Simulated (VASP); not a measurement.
# K3HO (Pm-3m) in VASP: a series of runs

K3HO is run at these levels: LDA; tasks: single point.

All numbers are computed with VASP 6.6.1; they aren't measurements. Logs are shortened: lines on timing, memory, paths and dates and some standing lists are left out, and cuts for length are marked.

**1. The cell of the first run**

It takes space group Pm-3m (No. 221, cubic). Conventional cell: a = 5.093 Å, b = 5.093 Å, c = 5.093 Å, α = 90.00°, β = 90.00°, γ = 90.00°. H (site symmetry m-3m) has 12 K at 3.60 Å and 8 O at 4.41 Å within 4.7 Å. Within 3.4 Å of O (site symmetry m-3m) lie 6 K at 2.55 Å. K (site symmetry 4/mmm) has 2 O at 2.55 Å within 3.4 Å.

**2. Single point, LDA**

File INCAR:

```
SYSTEM = K3HO
PREC = Accurate
ENCUT = 600
EDIFF = 1E-6
ISMEAR = -1
SIGMA = 0.02
LREAL = .False.
LASPH = .True.
NELM = 120
ALGO = Normal
ISIF = 2
LWAVE = .False.
LCHARG = .False.
NBANDS = 25
GGA_COMPAT = .False.
```

File KPOINTS:

```
Automatic mesh
0
Gamma
  6 6 6
  0 0 0
```

File POSCAR:

```
K3HO
1.0
    5.0930000000      0.0000000000      0.0000000000
    0.0000000000      5.0930000000      0.0000000000
    0.0000000000      0.0000000000      5.0930000000
H O K
1 1 3
Direct
    0.0000000000      0.0000000000      0.0000000000
    0.5000000000      0.5000000000      0.5000000000
    0.5000000000      0.5000000000      0.0000000000
    0.5000000000      0.0000000000      0.5000000000
    0.0000000000      0.5000000000      0.5000000000
```

Potentials or basis: VASP PAW LDA potentials, release 64 (H, O, K_sv).

Command:

```console
cat potpaw_LDA.64/H/POTCAR potpaw_LDA.64/O/POTCAR potpaw_LDA.64/K_sv/POTCAR > POTCAR
mpirun -np 1 vasp_std > vasp.out
```

OUTCAR:

```text
SYSTEM = K3HO
   PREC = Accurate
   ENCUT = 600
   EDIFF = 1E-6
   ISMEAR = -1
   LREAL = .False.
   LASPH = .True.
   NELM = 120
   ISIF = 2

 ion  position               nearest neighbor table
   1  0.000  0.000  0.000-
   2  0.500  0.500  0.500-   3 2.55   4 2.55   5 2.55   3 2.55   4 2.55   5 2.55
   3  0.500  0.500  0.000-   2 2.55   2 2.55   5 3.60   4 3.60   4 3.60   5 3.60   4 3.60   4 3.60
                             5 3.60   5 3.60
   4  0.500  0.000  0.500-   2 2.55   2 2.55   5 3.60   3 3.60   3 3.60   3 3.60   5 3.60   3 3.60
                             5 3.60   5 3.60
   5  0.000  0.500  0.500-   2 2.55   2 2.55   4 3.60   3 3.60   4 3.60   3 3.60   3 3.60   4 3.60
                             3 3.60   4 3.60

  LATTYP: Found a simple cubic cell.
 ALAT       =     5.0930000000

  Lattice vectors:

 A1 = (   5.0930000000,   0.0000000000,   0.0000000000)
 A2 = (   0.0000000000,   5.0930000000,   0.0000000000)
 A3 = (   0.0000000000,   0.0000000000,   5.0930000000)

Analysis of symmetry for initial positions (statically):
=====================================================================
 Subroutine PRICEL returns:
 Original cell was already a primitive cell.

 Routine SETGRP: Setting up the symmetry group for a
 simple cubic supercell.

 Subroutine GETGRP returns: Found 48 space group operations
 (whereof 48 operations were pure point group operations)
 out of a pool of 48 trial point group operations.

The static configuration has the point symmetry O_h .

Analysis of symmetry for dynamics (positions and initial velocities):
=====================================================================
 Subroutine PRICEL returns:
 Original cell was already a primitive cell.

 Routine SETGRP: Setting up the symmetry group for a
 simple cubic supercell.

 Subroutine GETGRP returns: Found 48 space group operations
 (whereof 48 operations were pure point group operations)
 out of a pool of 48 trial point group operations.

The dynamic configuration has the point symmetry O_h .

 Subroutine INISYM returns: Found 48 space group operations
 (whereof 48 operations are pure point group operations),
 and found     1 'primitive' translations

----------------------------------------------------------------------------------------
[... 91 lines left out ...]
   LASPH  =      T    aspherical Exc in radial PAW
   ENCUT  =  600.0 eV  44.10 Ry    6.64 a.u.  10.17 10.17 10.17*2*pi/ulx,y,z
   NELM   =    120;   NELMIN=  2; NELMDL= -5     # of ELM steps
   EDIFF  = 0.1E-05   stopping-criterion for ELM
   LREAL  =      F    real-space projection
   EDIFFG = 0.1E-04   stopping-criterion for IOM
   NSW    =      0    number of steps for IOM
   IBRION =     -1    ionic relax: 0-MD 1-quasi-New 2-CG
   NFREE  =      0    steps in history (QN), initial steepest desc. (CG)
   ISIF   =      2    stress and relaxation
   ISYM   =      2    0-nonsym 1-usesym 2-fastsym
   POTIM  = 0.5000    time-step for ionic-motion
   TEBEG  =    0.0;   TEEND  =   0.0 temperature during run
   PSTRESS=    0.0 pullay stress
   NELECT =      34.0000    total number of electrons
   NUPDOWN=      -1.0000    fix difference up-down
   EMIN   =  10.00;   EMAX   =-10.00  energy-range for DOS
   EFERMI =   0.00;   METHOD = LEGACY
   ISMEAR =    -1;   SIGMA  =   0.02  broadening in eV -4-tet -1-fermi 0-gaus
   EFERMI_NEDOS =   21; number of points for ismear=-14 and -15
   IALGO  =     38    algorithm
   IMIX   =      4    mixing-type and parameters
     AMIX     =   0.40;   BMIX     =  1.00
     AMIX_MAG =   1.60;   BMIX_MAG =  1.00
  volume/ion in A,a.u.               =      26.42       178.30
  Fermi-wavevector in a.u.,A,eV,Ry     =   1.041344  1.967854 14.754115  1.084397
  Thomas-Fermi vector in A             =   2.175960
   LORBIT       =      0    0 simple, 1 ext, 2 COOP (PROOUT), +10 PAW based schemes
   GGA     = CA    functional components
   LHFCALC =     F    Hartree Fock is set to
   AEXX    =    0.0000 exact exchange contribution
   IVDW    =     0    specifies the selected vdW correction
   LEPSILON=     F    determine dielectric tensor
   LRPA    =     F    only Hartree local field effects (RPA)
 non-spin polarized calculation
  energy-cutoff  :      600.00
  volume of cell :      132.11
 maximum number of plane-waves:      4436
 NGX is ok and might be reduce to    42
   NGX = 21   NGY = 21   NGZ = 21

 number of electron      33.9999996 magnetization

 Free energy of the ion-electron system (eV)
  ---------------------------------------------------
  ext. energy  EPLUGINS =         0.00000000
  ---------------------------------------------------
  free energy    TOTEN  =       -16.07131441 eV

  energy without entropy =      -16.07131441  energy(sigma->0) =      -16.07131441

 E-fermi :   0.0636     XC(G=0):  -7.7133

 val. band max:       -0.4295232729   @ k =   0.0000   0.0000   0.0000
 cond. band min:       1.1007485558   @ k =   0.5000   0.0000   0.0000
 fundamental gap:      1.5302718287
 Fermi energy:         0.0635990844

 k-point     1 :       0.0000    0.0000    0.0000
  band No.  band energies     occupation
      1     -29.9987      2.00000
      2     -29.8690      2.00000
      3     -29.8690      2.00000
      4     -14.8461      2.00000
      5     -14.0140      2.00000
      6     -14.0140      2.00000
[... 549 lines left out ...]
     24       5.2963      0.00000
     25       6.2031      0.00000

------------------------ aborting loop because EDIFF is reached ----------------------------------------

  FORCE on cell =-STRESS in cart. coord.  units (eV):
  Direction    XX          YY          ZZ          XY          YZ          ZX
  --------------------------------------------------------------------------------------
  -------------------------------------------------------------------------------------
  Total       -0.7738329     -0.7738329     -0.7738329      0.0000000      0.0000000     -0.0000000
  in kB       -9.3850538     -9.3850538     -9.3850538      0.0000000      0.0000000     -0.0000000
  external PRESSURE =      -9.3850538 kB  Pullay stress =       0.0000000 kB

 VOLUME and BASIS-vectors are now :
 -----------------------------------------------------------------------------
  energy-cutoff  :      600.00
  volume of cell :      132.11
      direct lattice vectors                 reciprocal lattice vectors
     5.093000000  0.000000000  0.000000000     0.196347929  0.000000000  0.000000000
     0.000000000  5.093000000  0.000000000     0.000000000  0.196347929  0.000000000
     0.000000000  0.000000000  5.093000000     0.000000000  0.000000000  0.196347929

 POSITION                                       TOTAL-FORCE (eV/Angst)
 -----------------------------------------------------------------------------------
      0.00000      0.00000      0.00000         0.000000      0.000000      0.000000
      2.54650      2.54650      2.54650         0.000000      0.000000      0.000000
      2.54650      2.54650      0.00000         0.000000      0.000000      0.000000
      2.54650      0.00000      2.54650         0.000000      0.000000      0.000000
      0.00000      2.54650      2.54650         0.000000      0.000000      0.000000
 -----------------------------------------------------------------------------------
    total drift:                                0.000000     -0.000000      0.000000

  FREE ENERGIE OF THE ION-ELECTRON SYSTEM (eV)
  ---------------------------------------------------
  free  energy   TOTEN  =       -16.0713144084 eV

  energy  without entropy=      -16.0713144084  energy(sigma->0) =      -16.07131441
```

OSZICAR:

```text
N       E                     dE             d eps       ncg     rms          rms(c)
DAV:   1     0.303795920847E+03    0.30380E+03   -0.16434E+04  1000   0.134E+03
DAV:   2     0.488137545472E+01   -0.29891E+03   -0.27982E+03  1231   0.402E+02
DAV:   3    -0.204310835125E+02   -0.25312E+02   -0.25150E+02  1551   0.948E+01
DAV:   4    -0.221115015155E+02   -0.16804E+01   -0.16790E+01  1551   0.202E+01
DAV:   5    -0.221469895719E+02   -0.35488E-01   -0.35486E-01  1472   0.294E+00    0.120E+01
DAV:   6    -0.166206304030E+02    0.55264E+01   -0.24948E+01  1230   0.199E+01    0.930E+00
DAV:   7    -0.163371009662E+02    0.28353E+00   -0.24807E+00  1352   0.656E+00    0.744E+00
DAV:   8    -0.160908126682E+02    0.24629E+00   -0.75057E-01  1188   0.456E+00    0.994E-01
DAV:   9    -0.160719593862E+02    0.18853E-01   -0.20612E-01  1318   0.201E+00    0.697E-01
DAV:  10    -0.160709332271E+02    0.10262E-02   -0.40005E-02  1250   0.812E-01    0.206E-01
DAV:  11    -0.160712703969E+02   -0.33717E-03   -0.19116E-03  1268   0.262E-01    0.134E-01
DAV:  12    -0.160713246834E+02   -0.54286E-04   -0.90575E-04  1401   0.123E-01    0.349E-02
DAV:  13    -0.160713246725E+02    0.10910E-07   -0.39272E-04  1222   0.772E-02    0.305E-02
DAV:  14    -0.160713139008E+02    0.10772E-04   -0.60666E-05  1209   0.338E-02    0.388E-03
DAV:  15    -0.160713144084E+02   -0.50760E-06   -0.93909E-06  1451   0.110E-02
   1 F= -.16071314E+02 E0= -.16071314E+02  d E =-.714048E-12
```

stdout:

```text
POSCAR found type information on POSCAR H O K
 POSCAR found :  3 types and       5 ions
 scaLAPACK will be used
 LDA part: xc-table for (Slater(with rela. corr.)+CA(PZ))
 , standard interpolation
 POSCAR, INCAR and KPOINTS ok, starting setup
 FFT: planning ... GRIDC
 FFT: planning ... GRID_SOFT
 FFT: planning ... GRID
 WAVECAR not read
 entering main loop
```

Wall time 1.7 min (1 thread of Intel Xeon (Emerald Rapids), shared host); peak memory 0.25 GiB.

Results:

```
Free energy            : -16.0713 eV
Pressure               : -0.9 GPa
Band gap on the k mesh : 1.53 eV (least direct gap 1.63 eV)
```

A k mesh can miss the band edges.

**3. Single point, LDA**

This run uses another cell than the first one, of 25.07 Å³/atom.

File INCAR:

```
PREC = Accurate
ENCUT = 600
EDIFF = 1E-6
ISMEAR = 0
SIGMA = 0.05
LREAL = False
LASPH = True
NELM = 120
ALGO = Normal
ISIF = 2
LWAVE = False
LCHARG = False
GGA = CA
NBANDS = 25
GGA_COMPAT = False
```

File KPOINTS:

```
Automatic mesh
0
Gamma
  4 4 4
```

Edit POSCAR of step 2 so:

```diff
@@ -2,5 +2,5 @@
 1.0
-    5.0930000000      0.0000000000      0.0000000000
-    0.0000000000      5.0930000000      0.0000000000
-    0.0000000000      0.0000000000      5.0930000000
+    5.0045170270      0.0000000000      0.0000000000
+    0.0000000000      5.0045170270      0.0000000000
+    0.0000000000      0.0000000000      5.0045170270
 H O K
```

Potentials or basis: VASP PAW LDA potentials, release 64 (H, O, K_sv).

Command:

```console
cat potpaw_LDA.64/H/POTCAR potpaw_LDA.64/O/POTCAR potpaw_LDA.64/K_sv/POTCAR > POTCAR
mpirun -np 1 vasp_std > vasp.out
```

It took 25 s on 1 thread of Intel Xeon 8481C, shared host; peak memory 0.21 GiB.

It converged, with:

* Free energy: -16.0834 eV
* Pressure: 0.2 GPa
* Band gap on the k mesh: 1.51 eV (least direct gap 1.62 eV)

Levels at points of the mesh, in eV from the valence-band top:
```tsv
k point	band 15	band 16	band 17	band 18	band 19	band 20
(0.00, 0.00, 0.00)	0.00	0.00	0.00	3.39	3.42	3.42
(0.50, 0.00, 0.00)	-0.84	-0.12	-0.12	1.51	4.37	4.37
(0.50, 0.50, 0.00)	-1.15	-1.15	-0.24	2.65	2.65	4.31
(0.50, 0.50, 0.50)	-1.27	-1.27	-1.27	3.79	3.79	3.79
```
